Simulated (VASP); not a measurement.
# SiO2 (P1) in VASP: single point with LDA

Aim: the single point of SiO2 with LDA.

Program: VASP 6.6.1. These are calculated values, not measurements. Logs are shortened: lines on timing, memory, paths and dates and some standing lists are left out, and cuts for length are marked.

## Step 1: The cell of the first run

The typed cell holds 6 atoms: a = 5.040 Å, b = 5.040 Å, c = 5.040 Å, α = 121.51°, β = 121.51°, γ = 87.41°.

## Step 2: Single point, LDA (atom 6 moved 0.45 Å)

INCAR

```
PREC = Accurate ; ENCUT = 600
EDIFF = 1E-6 ; ISMEAR = 0
SIGMA = 0.05 ; LREAL = F
LASPH = T ; NELM = 120
ALGO = Normal ; ISIF = 2
LWAVE = F ; LCHARG = F
GGA = CA ; NBANDS = 25
GGA_COMPAT = F
```

KPOINTS

```
regular mesh
0
Gamma
  6 6 6
```

POSCAR

```
SiO2
1.0
   -2.4624995674      2.4624995674      3.6436692979
    2.4624995674     -2.4624995674      3.6436692979
    2.4624995674      2.4624995674     -3.6436692979
Si O
2 4
Direct
    0.0000708173      0.0147898814      0.0156969342
    0.7500708173      0.2647898814      0.5156969342
    0.9743477967      0.6397898814      0.8649739136
    0.3750708173      0.2390668608      0.3649739136
    0.7757938379      0.1397898814      0.1664199548
    0.8746459134     -0.0482263862      0.5722383494
```

Potentials or basis: VASP PAW LDA potentials, release 64 (Si, O).

The run is started by

```
$ cat potpaw_LDA.64/Si/POTCAR potpaw_LDA.64/O/POTCAR > POTCAR
$ mpirun -np 1 vasp_std > vasp.out
```

OUTCAR:

```text
PREC = Accurate
   ENCUT = 600
   EDIFF = 1E-6
   ISMEAR = 0
   LREAL = F
   LASPH = T
   NELM = 120
   ISIF = 2
   GGA = CA

 ion  position               nearest neighbor table
   1  0.000  0.015  0.016-   3 1.61   4 1.61   5 1.61   6 1.82   2 3.06   2 3.06   2 3.06   2 3.06

   2  0.750  0.265  0.516-   4 1.61   3 1.61   5 1.61   6 1.78   1 3.06   1 3.06   1 3.06   1 3.06

   3  0.974  0.640  0.865-   1 1.61   2 1.61
   4  0.375  0.239  0.365-   2 1.61   1 1.61
   5  0.776  0.140  0.166-   1 1.61   2 1.61
   6  0.875  0.952  0.572-   2 1.78   1 1.82

  LATTYP: Found a body centered tetragonal cell.
 ALAT       =     4.9249991348
 C/A-ratio  =     1.4796629190

  Lattice vectors:

 A1 = (  -2.4624995674,   2.4624995674,   3.6436692979)
 A2 = (   2.4624995674,  -2.4624995674,   3.6436692979)
 A3 = (   2.4624995674,   2.4624995674,  -3.6436692979)

Analysis of symmetry for initial positions (statically):
=====================================================================
 Subroutine PRICEL returns:
 Original cell was already a primitive cell.

 Routine SETGRP: Setting up the symmetry group for a
 body centered tetragonal supercell.

 Subroutine GETGRP returns: Found  1 space group operations
 (whereof  1 operations were pure point group operations)
 out of a pool of 16 trial point group operations.

The static configuration has the point symmetry C_1 .

Analysis of symmetry for dynamics (positions and initial velocities):
=====================================================================
 Subroutine PRICEL returns:
 Original cell was already a primitive cell.

 Routine SETGRP: Setting up the symmetry group for a
 body centered tetragonal supercell.

 Subroutine GETGRP returns: Found  1 space group operations
 (whereof  1 operations were pure point group operations)
 out of a pool of 16 trial point group operations.

The dynamic configuration has the point symmetry C_1 .

 Subroutine INISYM returns: Found  1 space group operations
 (whereof  1 operations are pure point group operations),
 and found     1 'primitive' translations

----------------------------------------------------------------------------------------

                                     Primitive cell

  volume of cell :      88.3794

  direct lattice vectors                    reciprocal lattice vectors
    -2.462499567  2.462499567  3.643669298     0.000000000  0.203045721  0.137224309
     2.462499567 -2.462499567  3.643669298     0.203045721  0.000000000  0.137224309
     2.462499567  2.462499567 -3.643669298     0.203045721  0.203045721  0.000000000

  length of vectors
     5.040251402  5.040251402  5.040251402     0.245067492  0.245067492  0.287150012

  position of ions in fractional coordinates (direct lattice)
     0.000070817  0.014789881  0.015696934
     0.750070817  0.264789881  0.515696934
     0.974347797  0.639789881  0.864973914
     0.375070817  0.239066861  0.364973914
     0.775793838  0.139789881  0.166419955
     0.874645913  0.951773614  0.572238349

  ion indices of the primitive-cell ions
   primitive index   ion index
                 1           1
                 2           2
                 3           3
                 4           4
                 5           5
                 6           6

----------------------------------------------------------------------------------------

 KPOINTS: regular mesh

Automatic generation of k-mesh.
 Grid dimensions read from file:
 generate k-points for:    6    6    6

 Generating k-lattice:

  Cartesian coordinates                     Fractional coordinates (reciprocal lattice)
     0.000000000  0.033840953  0.022870718     0.166666667  0.000000000  0.000000000
     0.033840953  0.000000000  0.022870718     0.000000000  0.166666667  0.000000000
     0.033840953  0.033840953  0.000000000     0.000000000  0.000000000  0.166666667

  Length of vectors
     0.040844582  0.040844582  0.047858335

  Shift w.r.t. Gamma in fractional coordinates (k-lattice)
     0.000000000  0.000000000  0.000000000

 Subroutine IBZKPT returns following result:
 ===========================================

 Found    112 irreducible k-points:

 Following reciprocal coordinates:
            Coordinates               Weight
  0.000000  0.000000  0.000000      1.000000
  0.166667 -0.000000  0.000000      2.000000
 -0.000000  0.166667  0.000000      2.000000
 -0.000000  0.166667 -0.166667      2.000000
  0.166667 -0.000000 -0.166667      2.000000
  0.333333 -0.000000  0.000000      2.000000
[... 16 lines left out ...]
  0.500000 -0.000000  0.166667      2.000000
 -0.333333 -0.166667  0.500000      2.000000
 [... further k-points ...]
   k-points           NKPTS =    112   k-points in BZ     NKDIM =    112   number of bands    NBANDS=     25
   number of dos      NEDOS =    301   number of ions     NIONS =      6
   total plane-waves  NPLWV =  64000
   dimension x,y,z NGX =    40 NGY =   40 NGZ =   40
   dimension x,y,z NGXF=    80 NGYF=   80 NGZF=   80
   ions per type =               2   4
   NGX,Y,Z   is equivalent  to a cutoff of  13.19, 13.19, 13.19 a.u.
   NGXF,Y,Z  is equivalent  to a cutoff of  26.39, 26.39, 26.39 a.u.
 SYSTEM =  unknown system
   PREC   = accura    normal or accurate (medium, high low for compatibility)
   ISTART =      0    job   : 0-new  1-cont  2-samecut
   ICHARG =      2    charge: 1-file 2-atom 10-const
   ISPIN  =      1    spin polarized calculation?
   LNONCOLLINEAR =      F non collinear calculations
   LSORBIT =      F    spin-orbit coupling
   LASPH  =      T    aspherical Exc in radial PAW
   ENCUT  =  600.0 eV  44.10 Ry    6.64 a.u.  10.07 10.07 10.07*2*pi/ulx,y,z
   NELM   =    120;   NELMIN=  2; NELMDL= -5     # of ELM steps
   EDIFF  = 0.1E-05   stopping-criterion for ELM
   LREAL  =      F    real-space projection
   EDIFFG = 0.1E-04   stopping-criterion for IOM
   NSW    =      0    number of steps for IOM
   IBRION =     -1    ionic relax: 0-MD 1-quasi-New 2-CG
   NFREE  =      0    steps in history (QN), initial steepest desc. (CG)
   ISIF   =      2    stress and relaxation
   ISYM   =      2    0-nonsym 1-usesym 2-fastsym
   POTIM  = 0.5000    time-step for ionic-motion
   TEBEG  =    0.0;   TEEND  =   0.0 temperature during run
   PSTRESS=    0.0 pullay stress
   NELECT =      32.0000    total number of electrons
   NUPDOWN=      -1.0000    fix difference up-down
   EMIN   =  10.00;   EMAX   =-10.00  energy-range for DOS
   EFERMI =   0.00;   METHOD = LEGACY
   ISMEAR =     0;   SIGMA  =   0.05  broadening in eV -4-tet -1-fermi 0-gaus
   EFERMI_NEDOS =   21; number of points for ismear=-14 and -15
   IALGO  =     38    algorithm
   IMIX   =      4    mixing-type and parameters
     AMIX     =   0.40;   BMIX     =  1.00
     AMIX_MAG =   1.60;   BMIX_MAG =  1.00
  volume/ion in A,a.u.               =      14.73        99.40
  Fermi-wavevector in a.u.,A,eV,Ry     =   1.166830  2.204990 18.524239  1.361493
  Thomas-Fermi vector in A             =   2.303338
   LORBIT       =      0    0 simple, 1 ext, 2 COOP (PROOUT), +10 PAW based schemes
   GGA     = CA    functional components
   LHFCALC =     F    Hartree Fock is set to
   AEXX    =    0.0000 exact exchange contribution
   IVDW    =     0    specifies the selected vdW correction
   LEPSILON=     F    determine dielectric tensor
   LRPA    =     F    only Hartree local field effects (RPA)
 non-spin polarized calculation
 Gauss-broadening in eV      SIGMA  =   0.05
  energy-cutoff  :      600.00
  volume of cell :       88.38
 maximum number of plane-waves:      2978
   NGX = 21   NGY = 21   NGZ = 21

 number of electron      32.0000005 magnetization

 Free energy of the ion-electron system (eV)
  ---------------------------------------------------
  ext. energy  EPLUGINS =         0.00000000
  ---------------------------------------------------
  free energy    TOTEN  =       -50.77298902 eV

  energy without entropy =      -50.77298902  energy(sigma->0) =      -50.77298902

 E-fermi :  -0.0786     XC(G=0):  -8.9429

 val. band max:       -0.2893297974   @ k =   0.1667  -0.0000   0.0000
 cond. band min:       4.4801799063   @ k =   0.0000   0.0000   0.0000
 fundamental gap:      4.7695097037
 Fermi energy:        -0.0785857155

 k-point     1 :       0.0000    0.0000    0.0000
  band No.  band energies     occupation
      1     -19.4488      2.00000
      2     -17.5739      2.00000
      3     -17.4960      2.00000
      4     -16.2117      2.00000
      5      -9.5619      2.00000
      6      -6.1584      2.00000
[... 17 lines left out ...]
     24      11.8284      0.00000
     25      12.2232      0.00000

 k-point     2 :       0.1667   -0.0000    0.0000
  band No.  band energies     occupation
      1     -19.3572      2.00000
      2     -17.7188      2.00000
      3     -17.5013      2.00000
      4     -16.2201      2.00000
      5      -9.3341      2.00000
      6      -6.2612      2.00000
[... 17 lines left out ...]
     24      11.9344      0.00000
     25      12.1137      0.00000

 k-point     3 :      -0.0000    0.1667    0.0000
  band No.  band energies     occupation
      1     -19.3601      2.00000
      2     -17.6641      2.00000
      3     -17.5432      2.00000
      4     -16.2351      2.00000
      5      -9.3462      2.00000
      6      -6.2641      2.00000
[... 552 lines left out ...]
 k-point    23 :       0.5000   -0.0000    0.1667
  band No.  band energies     occupation
      1     -18.9167      2.00000
      2     -18.2813      2.00000
      3     -17.5386      2.00000
      4     -16.2579      2.00000
      5      -8.3818      2.00000
      6      -7.0361      2.00000
[... 17 lines left out ...]
     24      11.8403      0.00000
     25      12.6878      0.00000

 k-point    24 :      -0.3333   -0.1667    0.5000
  band No.  band energies     occupation
      1     -19.0576      2.00000
      2     -18.0063      2.00000
      3     -17.5774      2.00000
      4     -16.3566      2.00000
      5      -8.7017      2.00000
      6      -6.6180      2.00000
[... 17 lines left out ...]
     24      11.7364      0.00000
     25      12.0170      0.00000

 [... further k-points ...]

------------------------ aborting loop because EDIFF is reached ----------------------------------------

  FORCE on cell =-STRESS in cart. coord.  units (eV):
  Direction    XX          YY          ZZ          XY          YZ          ZX
  --------------------------------------------------------------------------------------
  -------------------------------------------------------------------------------------
  Total       -5.4601923     -4.4361373     -2.4317596     -0.1663334      2.5303002      0.1730341
  in kB      -98.9845123    -80.4200415    -44.0838938     -3.0153581     45.8702765      3.1368307
  external PRESSURE =     -74.4961492 kB  Pullay stress =       0.0000000 kB

 VOLUME and BASIS-vectors are now :
 -----------------------------------------------------------------------------
  energy-cutoff  :      600.00
  volume of cell :       88.38
      direct lattice vectors                 reciprocal lattice vectors
    -2.462499567  2.462499567  3.643669298     0.000000000  0.203045721  0.137224309
     2.462499567 -2.462499567  3.643669298     0.203045721  0.000000000  0.137224309
     2.462499567  2.462499567 -3.643669298     0.203045721  0.203045721  0.000000000

 POSITION                                       TOTAL-FORCE (eV/Angst)
 -----------------------------------------------------------------------------------
      0.07490      0.00241     -0.00305        -1.946301     -1.804821      1.001720
      0.07490      2.46491      1.81879        -1.967970      1.678851     -0.891458
      1.30615      2.95385      2.72971        -0.535855      0.587389     -1.006864
      0.56384      1.23366      0.90787         0.115019     -0.054496     -0.004570
     -1.15635      1.97597      2.72971        -0.641130     -0.728317      1.195268
      1.59906      1.21921      4.56982         4.976238      0.321394     -0.294097
 -----------------------------------------------------------------------------------
    total drift:                               -0.000276     -0.000086     -0.000099

  FREE ENERGIE OF THE ION-ELECTRON SYSTEM (eV)
  ---------------------------------------------------
  free  energy   TOTEN  =       -50.7729890220 eV

  energy  without entropy=      -50.7729890219  energy(sigma->0) =      -50.77298902
```

Wall time 11 min (1 thread of Oxide Virtual Turin-like, shared host); peak memory 0.32 GiB.

Results:

```yaml
Free_energy: -50.7730 eV
Pressure: -7.4 GPa
Largest_force: 4.995 eV/Å
Band_gap_on_the_k_mesh: 4.77 eV
```

Forces on the atoms (eV/Å):
```
Si  -1.946 -1.805  1.002
Si  -1.968  1.679 -0.891
O   -0.536  0.587 -1.007
O    0.115 -0.054 -0.005
O   -0.641 -0.728  1.195
O    4.976  0.321 -0.294
```

Stress tensor (GPa, compression positive):
```
-9.90 -0.30  0.31
-0.30 -8.04  4.59
 0.31  4.59 -4.41
```

Caveat: the cell differs from its parent crystal (atom 6 moved 0.45 Å); the stress differs along the axes, from -10 to -4 GPa; forces of over 1 eV/Å act on the atoms, so gaps and moduli don't describe the material at rest. A k mesh can miss the band edges.
